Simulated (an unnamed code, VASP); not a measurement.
Li2Rh in VASP and in the unnamed code

```
CELL_PARAMETERS angstrom
0.00000 3.79234 4.37390
2.36217 0.00000 4.37390
2.36217 3.79234 0.00000
ATOMIC_POSITIONS crystal
Li 0.08241 0.41759 0.08241
Li 0.41759 0.08241 0.41759
Li 0.16759 0.83241 0.16759
Li 0.83241 0.16759 0.83241
Rh 0.75000 0.75000 0.75000
Rh 0.50000 0.50000 0.50000
```

Alike in both runs: functional PBE; k mesh 6 × 6 × 6; occupations gaussian, width 0.1 eV; no spin polarisation.

The unnamed code relaxed the structure, and its values are those at the end. VASP's run is a single point on that final structure, the one shown.

|  | VASP | unnamed code |
| --- | --- | --- |
| version | VASP 6.6.1 | unnamed code |
| potentials or method | VASP PAW PBE potentials, release 64 (Li_sv, Rh_pv) | scalar-relativistic, plane waves, PAW |
| plane-wave cutoff (eV) | 520 | 420 |
| valence electrons in the cell | 42 | 46 |

The unnamed code gave:

| Property | Result |
| --- | --- |
| gap on the k mesh at the Fermi level (eV) | none |
| rms of the force components (eV/Å) | 0.007 |

Task: What did VASP give for the same quantities?

Result: gap on the k mesh at the Fermi level (eV): none; rms of the force components (eV/Å): 0.008.

A gap of «none» marks a metal or a gap that the smearing closes. VASP's potentials hold 42 valence electrons a cell and the unnamed code's 46, so a difference there can come from the potentials and not from the codes.

Noted on VASP's run: the cutoff is under 1.25 times that of the potentials, so the pressure is a little rough.

Time and hardware:

|  | VASP | unnamed code |
| --- | --- | --- |
| wall time | not given | 14 s |
| run on | 1 core | 1 thread |
| processor | AMD EPYC 9R45 (Zen 5) | Intel Xeon 6975P-C (Granite Rapids) |
| launch command | `mpirun -np 1 vasp_std > vasp.out` | `dft run input.yaml --threads 1 --pin off --max-ram 2560MiB --backend cpu --events-out ev --progress --plain --runs-dir out` |

Each run was timed once on a shared host, so it is rough. The unnamed code's time covers its whole relaxation, of 5 steps. The unnamed code was a development build. These times show the scale of the cost.
